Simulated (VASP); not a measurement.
# AlIn2N3 (P-6m2) in VASP: relaxation of cell and atoms with PBE

Aim: the relaxation of cell and atoms of AlIn2N3 with PBE.

All numbers are computed with VASP 6.6.1; they aren't measurements. Logs are shortened: lines on timing, memory, paths and dates and some standing lists are left out, and cuts for length are marked.

**1. The cell of the first run**

The structure is hexagonal, space group P-6m2 (No. 187). The conventional cell has a = 5.081 Å, b = 5.081 Å, c = 5.264 Å, α = 90.00°, β = 90.00°, γ = 120.00°. Al (site symmetry -6m2) has 3 N at 1.87 Å within 2.5 Å. Within 3.4 Å of In (site symmetry -6m2) lie 6 N at 2.57 Å and 3 Al at 2.93 Å. Within 3.7 Å of In (site symmetry -6m2) lie 6 N at 2.84 Å. N (site symmetry mm2) has 2 N at 1.83 Å and 1 Al at 1.87 Å within 2.4 Å.

The cell was generated, and may not be a known phase.

**2. Relaxation of cell and atoms, PBE**

Contents of INCAR:

```
PREC = Accurate ; ENCUT = 600
EDIFF = 1E-6 ; ISMEAR = 0
SIGMA = 0.1 ; LREAL = F
LASPH = T ; NELM = 60
ALGO = Normal ; ISIF = 3
LWAVE = F ; LCHARG = F
GGA = PE ; IBRION = 2
NSW = 100 ; EDIFFG = -0.01
```

Contents of KPOINTS:

```
regular mesh
0
Gamma
  12 12 8
```

Contents of POSCAR:

```
AlIn2N3
1.0
    5.0805522868      0.0000000000      0.0000000000
   -2.5402761434      4.3998873456      0.0000000000
    0.0000000000      0.0000000000      5.2640419639
Al In N
1 2 3
Direct
    0.0000000000      0.0000000000      0.5000000000
    0.6666666667      0.3333333333      0.5000000000
    0.3333333333      0.6666666667      0.0000000000
    0.2130718454      0.7869281546      0.5000000000
    0.2130718454      0.4261436909      0.5000000000
    0.5738563091      0.7869281546      0.5000000000
```

Potentials or basis: VASP PAW PBE potentials, release 64 (Al, In_d, N).

The run is started by

```
cat potpaw_PBE.64/Al/POTCAR potpaw_PBE.64/In_d/POTCAR potpaw_PBE.64/N/POTCAR > POTCAR
mpirun -np 1 vasp_std > vasp.out
```

OUTCAR:

```text
PREC = Accurate
   ENCUT = 600
   EDIFF = 1E-6
   ISMEAR = 0
   LREAL = F
   LASPH = T
   NELM = 60
   ISIF = 3
   GGA = PE
   IBRION = 2
   NSW = 100
   EDIFFG = -0.01

 ion  position               nearest neighbor table
   1  0.000  0.000  0.500-   4 1.87   5 1.87   6 1.87   2 2.93   2 2.93   2 2.93
   2  0.667  0.333  0.500-   6 2.57   5 2.57   4 2.57   4 2.57   6 2.57   5 2.57   1 2.93   1 2.93
                             1 2.93   3 3.94   3 3.94   3 3.94   3 3.94   3 3.94   3 3.94
   3  0.333  0.667  0.000-   5 2.84   5 2.84   4 2.84   4 2.84   6 2.84   6 2.84   2 3.94   2 3.94
                             2 3.94   2 3.94   2 3.94   2 3.94
   4  0.213  0.787  0.500-   1 1.87   2 2.57   2 2.57   3 2.84   3 2.84
   5  0.213  0.426  0.500-   1 1.87   2 2.57   2 2.57   3 2.84   3 2.84
   6  0.574  0.787  0.500-   1 1.87   2 2.57   2 2.57   3 2.84   3 2.84

  LATTYP: Found a hexagonal cell.
 ALAT       =     5.0805522868
 C/A-ratio  =     1.0361160887

  Lattice vectors:

 A1 = (   5.0805522868,   0.0000000000,   0.0000000000)
 A2 = (  -2.5402761434,   4.3998873456,   0.0000000000)
 A3 = (   0.0000000000,   0.0000000000,   5.2640419639)

Analysis of symmetry for initial positions (statically):
=====================================================================
 Subroutine PRICEL returns:
 Original cell was already a primitive cell.

 Routine SETGRP: Setting up the symmetry group for a
 hexagonal supercell.

 Subroutine GETGRP returns: Found 12 space group operations
 (whereof 12 operations were pure point group operations)
 out of a pool of 24 trial point group operations.

The static configuration has the point symmetry D_3h.

Analysis of symmetry for dynamics (positions and initial velocities):
=====================================================================
 Subroutine PRICEL returns:
 Original cell was already a primitive cell.

 Routine SETGRP: Setting up the symmetry group for a
 hexagonal supercell.

 Subroutine GETGRP returns: Found 12 space group operations
 (whereof 12 operations were pure point group operations)
 out of a pool of 24 trial point group operations.

The dynamic configuration has the point symmetry D_3h.

 Subroutine INISYM returns: Found 12 space group operations
 (whereof 12 operations are pure point group operations),
 and found     1 'primitive' translations

----------------------------------------------------------------------------------------

                                     Primitive cell

  volume of cell :     117.6716

  direct lattice vectors                    reciprocal lattice vectors
     5.080552287  0.000000000  0.000000000     0.196828995  0.113639273  0.000000000
    -2.540276143  4.399887346  0.000000000     0.000000000  0.227278546  0.000000000
     0.000000000  0.000000000  5.264041964     0.000000000  0.000000000  0.189968090

  length of vectors
     5.080552287  5.080552287  5.264041964     0.227278546  0.227278546  0.189968090

  position of ions in fractional coordinates (direct lattice)
     0.000000000  0.000000000  0.500000000
     0.666666667  0.333333333  0.500000000
     0.333333333  0.666666667  0.000000000
     0.213071845  0.786928155  0.500000000
     0.213071845  0.426143691  0.500000000
     0.573856309  0.786928155  0.500000000

  ion indices of the primitive-cell ions
   primitive index   ion index
                 1           1
                 2           2
                 3           3
                 4           4
                 5           5
                 6           6

----------------------------------------------------------------------------------------

 KPOINTS: regular mesh

Automatic generation of k-mesh.
 Grid dimensions read from file:
 generate k-points for:   12   12    8

 Generating k-lattice:

  Cartesian coordinates                     Fractional coordinates (reciprocal lattice)
     0.016402416  0.009469939  0.000000000     0.083333333 -0.000000000  0.000000000
     0.000000000  0.018939879  0.000000000     0.000000000  0.083333333  0.000000000
     0.000000000  0.000000000  0.023746011     0.000000000  0.000000000  0.125000000

  Length of vectors
     0.018939879  0.018939879  0.023746011

  Shift w.r.t. Gamma in fractional coordinates (k-lattice)
     0.000000000  0.000000000  0.000000000

 Subroutine IBZKPT returns following result:
 ===========================================

 Found     95 irreducible k-points:

 Following reciprocal coordinates:
            Coordinates               Weight
  0.000000  0.000000  0.000000      1.000000
  0.083333  0.000000  0.000000      6.000000
  0.166667  0.000000  0.000000      6.000000
  0.250000  0.000000  0.000000      6.000000
  0.333333  0.000000  0.000000      6.000000
  0.416667  0.000000  0.000000      6.000000
[... 16 lines left out ...]
  0.250000  0.000000  0.125000     12.000000
  0.333333  0.000000  0.125000     12.000000
 [... further k-points ...]
   k-points           NKPTS =     95   k-points in BZ     NKDIM =     95   number of bands    NBANDS=     26
   number of dos      NEDOS =    301   number of ions     NIONS =      6
   total plane-waves  NPLWV =  74088
   dimension x,y,z NGX =    42 NGY =   42 NGZ =   42
   dimension x,y,z NGXF=    84 NGYF=   84 NGZF=   84
   ions per type =               1   2   3
   NGX,Y,Z   is equivalent  to a cutoff of  13.74, 13.74, 13.26 a.u.
   NGXF,Y,Z  is equivalent  to a cutoff of  27.49, 27.49, 26.53 a.u.
 SYSTEM =  unknown system
   PREC   = accura    normal or accurate (medium, high low for compatibility)
   ISTART =      0    job   : 0-new  1-cont  2-samecut
   ICHARG =      2    charge: 1-file 2-atom 10-const
   ISPIN  =      1    spin polarized calculation?
   LNONCOLLINEAR =      F non collinear calculations
   LSORBIT =      F    spin-orbit coupling
   LASPH  =      T    aspherical Exc in radial PAW
   ENCUT  =  600.0 eV  44.10 Ry    6.64 a.u.  10.15 10.15 10.51*2*pi/ulx,y,z
   NELM   =     60;   NELMIN=  2; NELMDL= -5     # of ELM steps
   EDIFF  = 0.1E-05   stopping-criterion for ELM
   LREAL  =      F    real-space projection
   EDIFFG = -.1E-01   stopping-criterion for IOM
   NSW    =    100    number of steps for IOM
   IBRION =      2    ionic relax: 0-MD 1-quasi-New 2-CG
   NFREE  =      1    steps in history (QN), initial steepest desc. (CG)
   ISIF   =      3    stress and relaxation
   ISYM   =      2    0-nonsym 1-usesym 2-fastsym
   POTIM  = 0.5000    time-step for ionic-motion
   TEBEG  =    0.0;   TEEND  =   0.0 temperature during run
   PSTRESS=    0.0 pullay stress
   NELECT =      44.0000    total number of electrons
   NUPDOWN=      -1.0000    fix difference up-down
   EMIN   =  10.00;   EMAX   =-10.00  energy-range for DOS
   EFERMI =   0.00;   METHOD = LEGACY
   ISMEAR =     0;   SIGMA  =   0.10  broadening in eV -4-tet -1-fermi 0-gaus
   EFERMI_NEDOS =   21; number of points for ismear=-14 and -15
   IALGO  =     38    algorithm
   IMIX   =      4    mixing-type and parameters
     AMIX     =   0.40;   BMIX     =  1.00
     AMIX_MAG =   1.60;   BMIX_MAG =  1.00
  volume/ion in A,a.u.               =      19.61       132.35
  Fermi-wavevector in a.u.,A,eV,Ry     =   1.179420  2.228780 18.926130  1.391031
  Thomas-Fermi vector in A             =   2.315731
   LORBIT       =      0    0 simple, 1 ext, 2 COOP (PROOUT), +10 PAW based schemes
   GGA     = PE    functional components
   LHFCALC =     F    Hartree Fock is set to
   AEXX    =    0.0000 exact exchange contribution
   IVDW    =     0    specifies the selected vdW correction
   LEPSILON=     F    determine dielectric tensor
   LRPA    =     F    only Hartree local field effects (RPA)
 conjugate gradient relaxation of ions
 non-spin polarized calculation
 Gauss-broadening in eV      SIGMA  =   0.10
  energy-cutoff  :      600.00
  volume of cell :      117.67
 maximum number of plane-waves:      3960
 NGX is ok and might be reduce to    42

--------------------------------------- Ionic step        1  -------------------------------------------

 number of electron      44.0000002 magnetization

 Free energy of the ion-electron system (eV)
  ---------------------------------------------------
  ext. energy  EPLUGINS =         0.00000000
  ---------------------------------------------------
  free energy    TOTEN  =       -26.82273740 eV

  energy without entropy =      -26.81470890  energy(sigma->0) =      -26.81872315

------------------------ aborting loop because EDIFF is reached ----------------------------------------

  FORCE on cell =-STRESS in cart. coord.  units (eV):
  Direction    XX          YY          ZZ          XY          YZ          ZX
  --------------------------------------------------------------------------------------
  -------------------------------------------------------------------------------------
  Total       -0.1915113     -0.1915113     -0.2426558      0.0000000      0.0000000      0.0000000
  in kB       -2.6075534     -2.6075534     -3.3039197      0.0000000      0.0000000      0.0000000
  external PRESSURE =      -2.8396755 kB  Pullay stress =       0.0000000 kB

 VOLUME and BASIS-vectors are now :
 -----------------------------------------------------------------------------
  energy-cutoff  :      600.00
  volume of cell :      117.67
      direct lattice vectors                 reciprocal lattice vectors
     5.080552287  0.000000000  0.000000000     0.196828995  0.113639273  0.000000000
    -2.540276143  4.399887346  0.000000000     0.000000000  0.227278546  0.000000000
     0.000000000  0.000000000  5.264041964     0.000000000  0.000000000  0.189968090
[... 121 lines left out ...]
 POSITION                                       TOTAL-FORCE (eV/Angst)
 -----------------------------------------------------------------------------------
      5.08023     -0.00000      2.61947         0.000000      0.000000      0.000000
      2.54012      1.46654      2.61947        -0.000000      0.000000      0.000000
     -0.00000      2.93307      5.23893        -0.000000      0.000000      0.000000
     -0.92900      3.46943      2.61947        -0.004227      0.002440      0.000000
     -0.00000      1.86036      2.61947         0.000000     -0.004881     -0.000000
      0.92900      3.46943      2.61947         0.004227      0.002440     -0.000000
 -----------------------------------------------------------------------------------
    total drift:                                0.000000     -0.000000     -0.000000

  FREE ENERGIE OF THE ION-ELECTRON SYSTEM (eV)
  ---------------------------------------------------
  free  energy   TOTEN  =       -26.8268827519 eV

  energy  without entropy=      -26.8197030754  energy(sigma->0) =      -26.82329291

--------------------------------------- Ionic step        5  -------------------------------------------

 number of electron      44.0000004 magnetization

 Free energy of the ion-electron system (eV)
  ---------------------------------------------------
  ext. energy  EPLUGINS =         0.00000000
  ---------------------------------------------------
  free energy    TOTEN  =       -26.82699130 eV

  energy without entropy =      -26.81989405  energy(sigma->0) =      -26.82344267

 E-fermi :   4.8630     XC(G=0):  -9.1226

 val. band max:        4.8565799701   @ k =   0.3333   0.1667   0.0000
 cond. band min:       4.8829461130   @ k =   0.4167   0.1667   0.1250
 fundamental gap:      0.0263661429
 Fermi energy:         4.8630498703

 k-point     1 :       0.0000    0.0000    0.0000
  band No.  band energies     occupation
      1     -12.8316      2.00000
      2     -10.1626      2.00000
      3     -10.1626      2.00000
      4      -9.8859      2.00000
      5      -9.8859      2.00000
      6      -9.8578      2.00000
[... 18 lines left out ...]
     25       7.0441      0.00000
     26       7.8512      0.00000
[... 644 lines left out ...]
      4      -9.8922      2.00000
      5      -9.8890      2.00000
      6      -9.8784      2.00000
[... 18 lines left out ...]
     25       6.2901      0.00000
     26       7.1275      0.00000

 [... further k-points ...]

------------------------ aborting loop because EDIFF is reached ----------------------------------------

  FORCE on cell =-STRESS in cart. coord.  units (eV):
  Direction    XX          YY          ZZ          XY          YZ          ZX
  --------------------------------------------------------------------------------------
  -------------------------------------------------------------------------------------
  Total        0.0015518      0.0015518     -0.0502058      0.0000000      0.0000000     -0.0000000
  in kB        0.0212202      0.0212202     -0.6865287      0.0000000      0.0000000     -0.0000000
  external PRESSURE =      -0.2146961 kB  Pullay stress =       0.0000000 kB

 VOLUME and BASIS-vectors are now :
 -----------------------------------------------------------------------------
  energy-cutoff  :      600.00
  volume of cell :      117.17
      direct lattice vectors                 reciprocal lattice vectors
     5.083840479  0.000000000 -0.000000000     0.196701687  0.113565772  0.000000000
    -2.541920239  4.402735003  0.000000000     0.000000000  0.227131544  0.000000000
     0.000000000 -0.000000000  5.234691031     0.000000000 -0.000000000  0.191033242

 POSITION                                       TOTAL-FORCE (eV/Angst)
 -----------------------------------------------------------------------------------
     -0.00000     -0.00000      2.61735         0.000000     -0.000000     -0.000000
      2.54192      1.46758      2.61735         0.000000      0.000000     -0.000000
     -0.00000      2.93516      0.00000         0.000000     -0.000000     -0.000000
     -0.93130      3.47285      2.61735         0.004779     -0.002759     -0.000000
     -0.00000      1.85978      2.61735         0.000000      0.005518      0.000000
      0.93130      3.47285      2.61735        -0.004779     -0.002759      0.000000
 -----------------------------------------------------------------------------------
    total drift:                                0.000000     -0.000000      0.000000

  FREE ENERGIE OF THE ION-ELECTRON SYSTEM (eV)
  ---------------------------------------------------
  free  energy   TOTEN  =       -26.8269912973 eV

  energy  without entropy=      -26.8198940475  energy(sigma->0) =      -26.82344267

 reached required accuracy - stopping structural energy minimisation
```

Run time: 9.7 min. Hardware: 1 thread of AMD EPYC 9R45 (Zen 5), shared host; peak memory 0.47 GiB.

What came out:

- Free energy: -26.8270 eV
- Relaxed volume: 19.53 Å³/atom
- Relaxed cell: a = 5.084 Å, b = 5.084 Å, c = 5.235 Å, α = 90.00°, β = 90.00°, γ = 120.00°
- Space group after relaxing (to 0.1 Å): P-6m2 (No. 187)
- Energy gained by relaxing: 0.7 meV/atom
- Ionic steps: 5
- Pressure after relaxing: 0.0 GPa
- Largest force after relaxing: 0.006 eV/Å
- Band gap on the k mesh: zero (bands 22 and 23 overlap by 1.84 eV)

Forces in eV/Å, atoms in the order of the input:
```
Al   0.000  0.000  0.000
In   0.000  0.000  0.000
In   0.000  0.000  0.000
N    0.005 -0.003  0.000
N    0.000  0.006  0.000
N   -0.005 -0.003  0.000
```

Step by step:
```
step  energy change (eV)  largest force (eV/Å)  pressure (GPa)  volume (Å³)
   1              0.0000                0.1466           -0.28       117.67
   2             -0.0026                0.0633            0.11       117.08
   3             -0.0028                0.0351            0.22       116.90
   4             -0.0041                0.0049            0.05       117.10
   5             -0.0043                0.0055           -0.02       117.17
```

Final structure:
```cif
data_structure
_symmetry_space_group_name_H-M 'P 1'
_symmetry_Int_Tables_number 1
_cell_length_a 5.0838
_cell_length_b 5.0838
_cell_length_c 5.2347
_cell_angle_alpha 90.000
_cell_angle_beta 90.000
_cell_angle_gamma 120.000
_cell_volume 117.17
loop_
_atom_site_label
_atom_site_type_symbol
_atom_site_fract_x
_atom_site_fract_y
_atom_site_fract_z
_atom_site_occupancy
Al1 Al 0.00000 0.00000 0.50000 1
In1 In 0.66667 0.33333 0.50000 1
In2 In 0.33333 0.66667 0.00000 1
N1 N 0.21121 0.78879 0.50000 1
N2 N 0.21121 0.42241 0.50000 1
N3 N 0.57759 0.78879 0.50000 1
```

Caveat: spin-orbit coupling is left out, which moves the levels of the heavy elements.

The gap in the log of VASP goes by the Fermi energy; the results here count the filled bands.